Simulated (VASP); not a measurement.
# Si16N in VASP: single point with PBE+D3(BJ)

Aim: the single point of Si16N with PBE+D3(BJ).

All numbers are computed with VASP 6.6.1; they aren't measurements. Logs are shortened: lines on timing, memory, paths and dates and some standing lists are left out, and cuts for length are marked.

## Step 1: The cell of the first run

The cell holds a slab with vacuum, 34 atoms: a = 7.631 Å, b = 7.631 Å, c = 28.987 Å, α = 90.00°, β = 90.00°, γ = 120.00°.

## Step 2: Single point, PBE+D3(BJ)

INCAR

```
SYSTEM = Si16N
PREC     = Accurate       ! precision mode
ENCUT    = 520            ! plane-wave cutoff, eV
EDIFF    = 1E-6           ! SCF threshold, eV
ISMEAR   = 0              ! smearing method
SIGMA    = 0.05           ! smearing width, eV
LREAL    = Auto         
LASPH    = .True.         ! aspherical terms in the spheres
NELM     = 100            ! most SCF steps
ALGO     = Normal         ! electronic algorithm
ISIF     = 2              ! what is computed and relaxed
LWAVE    = .False.        ! write WAVECAR
LCHARG   = .True.         ! write CHGCAR
LDIPOL   = .True.       
IDIPOL   = 3            
DIPOL    = 0.5 0.5 0.332
GGA      = PE             ! functional
IVDW     = 12             ! dispersion correction
LELF     = .True.         ! ELF
LVHAR    = .True.       
LVACPOTAV= .True.       
NBANDS   = 92             ! bands
```

KPOINTS

```
Automatic mesh
0
Gamma
  6 6 1
  0 0 0
```

POSCAR

```
Si16N
1.0
    7.6310340353      0.0000000000      0.0000000000
   -3.8155170176      6.6086693317      0.0000000000
    0.0000000000      0.0000000000     28.9874814887
Si N
32 2
Direct
    0.3333333333      0.1666666667      0.1379906013
    0.3333333333      0.6666666667      0.1379906013
    0.8333333333      0.1666666667      0.1379906013
    0.8333333333      0.6666666667      0.1379906013
    0.1666666667      0.3333333333      0.1654736886
    0.1666666667      0.8333333333      0.1654736886
    0.6666666667      0.3333333333      0.1654736886
    0.6666666667      0.8333333333      0.1654736886
    0.1666666667      0.3333333333      0.2468813265
    0.1666666667      0.8333333333      0.2468813265
    0.6666666667      0.3333333333      0.2468813265
    0.6666666667      0.8333333333      0.2468813265
    0.3333333333      0.1666666667      0.2743644139
    0.3333333333      0.6666666667      0.2743644139
    0.8333333333      0.1666666667      0.2743644139
    0.8333333333      0.6666666667      0.2743644139
    0.3333333333      0.1666666667      0.3556303192
    0.3333333333      0.6666666667      0.3556303192
    0.8333333333      0.1666666667      0.3556303192
    0.8333333333      0.6666666667      0.3556303192
    0.1666666667      0.3333333333      0.3827070110
    0.1666666667      0.8333333333      0.3827070110
    0.6666666667      0.3333333333      0.3827070110
    0.6666666667      0.8333333333      0.3827070110
    0.1666666667      0.3333333333      0.4657581719
    0.1666666667      0.8333333333      0.4657581719
    0.6666666667      0.3333333333      0.4657581719
    0.6666666667      0.8333333333      0.4657581719
    0.3333333333      0.1666666667      0.4894347753
    0.3333333333      0.6666666667      0.4894347753
    0.8333333333      0.1666666667      0.4894347753
    0.8333333333      0.6666666667      0.4894347753
    0.6666666667      0.3333333333      0.5963774913
    0.6666666667      0.3333333333      0.6343249066
```

Potentials or basis: VASP PAW PBE potentials, release 64 (Si, N).

The run is started by

```
$ cat potpaw_PBE.64/Si/POTCAR potpaw_PBE.64/N/POTCAR > POTCAR
$ mpirun -np 1 vasp_std > vasp.out
```

OUTCAR:

```text
SYSTEM = Si16N
   PREC = Accurate
   ENCUT = 520
   EDIFF = 1E-6
   ISMEAR = 0
   LREAL = Auto
   LASPH = .True.
   NELM = 100
   ISIF = 2
   GGA = PE
   IVDW = 12
 IVDW          = 12

 ion  position               nearest neighbor table
   1  0.333  0.167  0.138-   5 2.34   6 2.34   7 2.34
   2  0.333  0.667  0.138-   6 2.34   5 2.34   8 2.34
   3  0.833  0.167  0.138-   7 2.34   8 2.34   5 2.34
   4  0.833  0.667  0.138-   8 2.34   7 2.34   6 2.34
   5  0.167  0.333  0.165-   1 2.34   2 2.34   3 2.34   9 2.36
   6  0.167  0.833  0.165-   2 2.34   1 2.34   4 2.34  10 2.36
   7  0.667  0.333  0.165-   3 2.34   4 2.34   1 2.34  11 2.36
   8  0.667  0.833  0.165-   4 2.34   3 2.34   2 2.34  12 2.36
   9  0.167  0.333  0.247-  13 2.34  14 2.34  15 2.34   5 2.36
  10  0.167  0.833  0.247-  14 2.34  13 2.34  16 2.34   6 2.36
[... 16 lines left out ...]
  27  0.667  0.333  0.466-  31 2.31  32 2.31  29 2.31  23 2.41
  28  0.667  0.833  0.466-  32 2.31  31 2.31  30 2.31  24 2.41
  29  0.333  0.167  0.489-  25 2.31  26 2.31  27 2.31
  30  0.333  0.667  0.489-  26 2.31  25 2.31  28 2.31
  31  0.833  0.167  0.489-  27 2.31  28 2.31  25 2.31
  32  0.833  0.667  0.489-  28 2.31  27 2.31  26 2.31
  33  0.667  0.333  0.596-  34 1.10
  34  0.667  0.333  0.634-  33 1.10

  LATTYP: Found a hexagonal cell.
 ALAT       =     7.6310340353
 C/A-ratio  =     3.7986308742

  Lattice vectors:

 A1 = (   7.6310340353,   0.0000000000,   0.0000000000)
 A2 = (  -3.8155170176,   6.6086693317,   0.0000000000)
 A3 = (   0.0000000000,   0.0000000000,  28.9874814887)

Analysis of symmetry for initial positions (statically):
=====================================================================
 Subroutine PRICEL returns:
 Original cell was already a primitive cell.

 Routine SETGRP: Setting up the symmetry group for a
 hexagonal supercell.

 Subroutine GETGRP returns: Found  6 space group operations
 (whereof  6 operations were pure point group operations)
 out of a pool of 24 trial point group operations.

The static configuration has the point symmetry C_3v.

Analysis of symmetry for dynamics (positions and initial velocities):
=====================================================================
 Subroutine PRICEL returns:
 Original cell was already a primitive cell.

 Routine SETGRP: Setting up the symmetry group for a
 hexagonal supercell.

 Subroutine GETGRP returns: Found  6 space group operations
 (whereof  6 operations were pure point group operations)
 out of a pool of 24 trial point group operations.

The dynamic configuration has the point symmetry C_3v.

 Subroutine INISYM returns: Found  6 space group operations
 (whereof  6 operations are pure point group operations),
 and found     1 'primitive' translations

----------------------------------------------------------------------------------------

                                     Primitive cell

  volume of cell :    1461.8671

  direct lattice vectors                    reciprocal lattice vectors
     7.631034035  0.000000000  0.000000000     0.131043840  0.075658196  0.000000000
    -3.815517018  6.608669332  0.000000000     0.000000000  0.151316392  0.000000000
     0.000000000  0.000000000 28.987481489     0.000000000  0.000000000  0.034497650

  length of vectors
     7.631034035  7.631034035 28.987481489     0.151316392  0.151316392  0.034497650

  position of ions in fractional coordinates (direct lattice)
     0.333333333  0.166666667  0.137990601
     0.333333333  0.666666667  0.137990601
     0.833333333  0.166666667  0.137990601
     0.833333333  0.666666667  0.137990601
     0.166666667  0.333333333  0.165473689
     0.166666667  0.833333333  0.165473689
[... 26 lines left out ...]
     0.666666667  0.333333333  0.596377491
     0.666666667  0.333333333  0.634324907

  ion indices of the primitive-cell ions
   primitive index   ion index
                 1           1
                 2           2
                 3           3
                 4           4
                 5           5
                 6           6
[... 26 lines left out ...]
                33          33
                34          34

----------------------------------------------------------------------------------------

 KPOINTS: Automatic mesh

Automatic generation of k-mesh.
 Grid dimensions read from file:
 generate k-points for:    6    6    1

 Generating k-lattice:

  Cartesian coordinates                     Fractional coordinates (reciprocal lattice)
     0.021840640  0.012609699  0.000000000     0.166666667  0.000000000  0.000000000
     0.000000000  0.025219399  0.000000000     0.000000000  0.166666667  0.000000000
     0.000000000  0.000000000  0.034497650     0.000000000  0.000000000  1.000000000

  Length of vectors
     0.025219399  0.025219399  0.034497650

  Shift w.r.t. Gamma in fractional coordinates (k-lattice)
     0.000000000  0.000000000  0.000000000

 Subroutine IBZKPT returns following result:
 ===========================================

 Found      7 irreducible k-points:

 Following reciprocal coordinates:
            Coordinates               Weight
  0.000000  0.000000  0.000000      1.000000
  0.166667  0.000000  0.000000      6.000000
  0.333333  0.000000  0.000000      6.000000
  0.500000 -0.000000  0.000000      3.000000
  0.166667  0.166667  0.000000      6.000000
  0.333333  0.166667  0.000000     12.000000
  0.333333  0.333333  0.000000      2.000000
   k-points           NKPTS =      7   k-points in BZ     NKDIM =      7   number of bands    NBANDS=     92
   number of dos      NEDOS =    301   number of ions     NIONS =     34
   total plane-waves  NPLWV = 777600
   dimension x,y,z NGX =    60 NGY =   60 NGZ =  216
   dimension x,y,z NGXF=   120 NGYF=  120 NGZF=  432
   ions per type =              32   2
   NGX,Y,Z   is equivalent  to a cutoff of  13.07, 13.07, 12.39 a.u.
   NGXF,Y,Z  is equivalent  to a cutoff of  26.14, 26.14, 24.78 a.u.
 SYSTEM =  Si16N
   PREC   = accura    normal or accurate (medium, high low for compatibility)
   ISTART =      0    job   : 0-new  1-cont  2-samecut
   ICHARG =      2    charge: 1-file 2-atom 10-const
   ISPIN  =      1    spin polarized calculation?
   LNONCOLLINEAR =      F non collinear calculations
   LSORBIT =      F    spin-orbit coupling
   LASPH  =      T    aspherical Exc in radial PAW
   ENCUT  =  520.0 eV  38.22 Ry    6.18 a.u.  14.19 14.19 53.90*2*pi/ulx,y,z
   NELM   =    100;   NELMIN=  2; NELMDL= -5     # of ELM steps
   EDIFF  = 0.1E-05   stopping-criterion for ELM
   LREAL  =      T    real-space projection
   EDIFFG = 0.1E-04   stopping-criterion for IOM
   NSW    =      0    number of steps for IOM
   IBRION =     -1    ionic relax: 0-MD 1-quasi-New 2-CG
   NFREE  =      0    steps in history (QN), initial steepest desc. (CG)
   ISIF   =      2    stress and relaxation
   ISYM   =      2    0-nonsym 1-usesym 2-fastsym
   POTIM  = 0.5000    time-step for ionic-motion
   TEBEG  =    0.0;   TEEND  =   0.0 temperature during run
   PSTRESS=    0.0 pullay stress
   NELECT =     138.0000    total number of electrons
   NUPDOWN=      -1.0000    fix difference up-down
   EMIN   =  10.00;   EMAX   =-10.00  energy-range for DOS
   EFERMI =   0.00;   METHOD = LEGACY
   ISMEAR =     0;   SIGMA  =   0.05  broadening in eV -4-tet -1-fermi 0-gaus
   EFERMI_NEDOS =   21; number of points for ismear=-14 and -15
   IALGO  =     38    algorithm
   IMIX   =      4    mixing-type and parameters
     AMIX     =   0.40;   BMIX     =  1.00
     AMIX_MAG =   1.60;   BMIX_MAG =  1.00
  volume/ion in A,a.u.               =      43.00       290.15
  Fermi-wavevector in a.u.,A,eV,Ry     =   0.745416  1.408632  7.560004  0.555645
  Thomas-Fermi vector in A             =   1.840997
   LORBIT       =      0    0 simple, 1 ext, 2 COOP (PROOUT), +10 PAW based schemes
   GGA     = PE    functional components
   LHFCALC =     F    Hartree Fock is set to
   AEXX    =    0.0000 exact exchange contribution
   IVDW    =    12    specifies the selected vdW correction
   LEPSILON=     F    determine dielectric tensor
   LRPA    =     F    only Hartree local field effects (RPA)
 non-spin polarized calculation
 Gauss-broadening in eV      SIGMA  =   0.05
  energy-cutoff  :      520.00
  volume of cell :     1461.87
 maximum number of plane-waves:     39400
 NGX is ok and might be reduce to    60

 dipolmoment           0.000000      0.000000      0.035864 electrons x Angstroem

 number of electron     137.9999998 magnetization

 dipolmoment           0.000000      0.000000     -0.020792 electrons x Angstroem

 Free energy of the ion-electron system (eV)
  ---------------------------------------------------
  ext. energy  EPLUGINS =         0.00000000
  ---------------------------------------------------
  free energy    TOTEN  =      -179.40182689 eV

  energy without entropy =     -179.36961406  energy(sigma->0) =     -179.38572047

 E-fermi :  -0.0421     XC(G=0):  -4.8973

 val. band max:       -0.0504465432   @ k =   0.3333   0.3333   0.0000
 cond. band min:      -0.0411108028   @ k =   0.5000  -0.0000   0.0000
 fundamental gap:      0.0093357404
 Fermi energy:        -0.0420907386

 k-point     1 :       0.0000    0.0000    0.0000
  band No.  band energies     occupation
      1     -23.7626      2.00000
      2     -11.9179      2.00000
      3     -11.3729      2.00000
      4     -10.6422      2.00000
      5      -9.9756      2.00000
      6      -9.7196      2.00000
[... 73 lines left out ...]
     80       1.4444      0.00000
     81       1.7425      0.00000

 k-point     2 :       0.1667    0.0000    0.0000
  band No.  band energies     occupation
      1     -23.7626      2.00000
      2     -11.8362      2.00000
      3     -11.2914      2.00000
      4     -10.5603      2.00000
      5     -10.0736      2.00000
      6      -9.8924      2.00000
[... 73 lines left out ...]
     80       1.7827      0.00000
     81       1.8530      0.00000
[... 334 lines left out ...]
     80       2.5394      0.00000
     81       2.5552      0.00000

 k-point     7 :       0.3333    0.3333    0.0000
  band No.  band energies     occupation
      1     -23.7626      2.00000
      2     -10.9639      2.00000
      3     -10.9628      2.00000
      4     -10.9625      2.00000
      5     -10.4223      2.00000
      6     -10.4214      2.00000
[... 73 lines left out ...]
     80       2.6471      0.00000
     81       2.7444      0.00000
 [bands above 81 left out]

------------------------ aborting loop because EDIFF is reached ----------------------------------------

 Edisp (eV)   -9.21079

 E8    (eV) :    -3.8963

  FORCE on cell =-STRESS in cart. coord.  units (eV):
  Direction    XX          YY          ZZ          XY          YZ          ZX
  --------------------------------------------------------------------------------------
  -------------------------------------------------------------------------------------
  Total       2.18971     2.18971     0.64251     0.00000     0.00000    -0.00000
  in kB       2.39987     2.39987     0.70417     0.00000     0.00000    -0.00000
  external pressure =        1.83 kB  Pullay stress =        0.00 kB

 VOLUME and BASIS-vectors are now :
 -----------------------------------------------------------------------------
  energy-cutoff  :      520.00
  volume of cell :     1461.87
      direct lattice vectors                 reciprocal lattice vectors
     7.631034035  0.000000000  0.000000000     0.131043840  0.075658196  0.000000000
    -3.815517018  6.608669332  0.000000000     0.000000000  0.151316392  0.000000000
     0.000000000  0.000000000 28.987481489     0.000000000  0.000000000  0.034497650

 POSITION                                       TOTAL-FORCE (eV/Angst)
 -----------------------------------------------------------------------------------
      1.90776      1.10144      4.00000         0.005892      0.003402      0.512034
     -0.00000      4.40578      4.00000         0.000000     -0.000000      0.517244
      5.72328      1.10144      4.00000        -0.005892      0.003402      0.512034
      3.81552      4.40578      4.00000        -0.000000     -0.006804      0.512034
      0.00000      2.20289      4.79667        -0.000000     -0.003957     -0.668982
     -1.90776      5.50722      4.79667        -0.003427      0.001978     -0.668982
[... 26 lines left out ...]
      3.81552      2.20289     17.28748         0.000000      0.000000     -2.251574
      3.81552      2.20289     18.38748         0.000000     -0.000000      2.206379
 -----------------------------------------------------------------------------------
    total drift:                               -0.000001      0.000001      0.001716

  FREE ENERGIE OF THE ION-ELECTRON SYSTEM (eV)
  ---------------------------------------------------
  free  energy   TOTEN  =      -188.6126144933 eV

  energy  without entropy=     -188.5804016632  energy(sigma->0) =     -188.59650808

 vacuum level on the upper side and lower side of the slab         4.713         4.781
```

Run time: 52 min. Hardware: 1 thread of Intel Xeon Platinum 8259CL at 2.50GHz (Skylake/Cascade Lake), shared host; peak memory 1.7 GiB.

What came out:

```
Free energy                : -188.6126 eV
Largest force              : 2.252 eV/Å
Band gap on the k mesh     : zero (bands 69 and 70 overlap by 0.35 eV)
Dispersion energy per atom : -0.271 eV
```

Forces in eV/Å, atoms in the order of the input:
```
Si   0.006  0.003  0.512
Si   0.000  0.000  0.517
Si  -0.006  0.003  0.512
Si   0.000 -0.007  0.512
Si   0.000 -0.004 -0.669
Si  -0.003  0.002 -0.669
Si   0.000  0.000 -0.682
Si   0.003  0.002 -0.669
Si   0.000 -0.002  0.221
Si  -0.002  0.001  0.221
Si   0.000  0.000  0.232
Si   0.002  0.001  0.221
Si   0.008  0.005 -0.049
Si   0.000  0.000 -0.046
Si  -0.008  0.005 -0.049
Si   0.000 -0.009 -0.049
Si  -0.004 -0.002  0.014
Si   0.000  0.000  0.011
Si   0.004 -0.002  0.014
Si   0.000  0.005  0.014
Si   0.000  0.000  0.029
Si   0.000  0.000  0.029
Si   0.000  0.000  0.076
Si   0.000  0.000  0.029
Si   0.000 -0.003 -0.019
Si  -0.003  0.002 -0.019
Si   0.000  0.000 -0.005
Si   0.003  0.002 -0.019
Si   0.008  0.005 -0.049
Si   0.000  0.000 -0.026
Si  -0.008  0.005 -0.049
Si   0.000 -0.010 -0.049
N    0.000  0.000 -2.252
N    0.000  0.000  2.206
```

Levels at points of the mesh, in eV from the Fermi level:
```tsv
k point	band 64	band 65	band 66	band 67	band 68	band 69	band 70	band 71	band 72	band 73
(0.00, 0.00, 0.00)	-0.26	-0.26	-0.26	-0.24	-0.24	-0.24	-0.23	0.13	0.13	0.75
(0.50, 0.00, 0.00)	-0.76	-0.76	-0.07	-0.06	0.00	0.01	0.05	0.06	0.21	0.25
```

Caveat: the standard files for N, O and F lose accuracy on very short bonds.
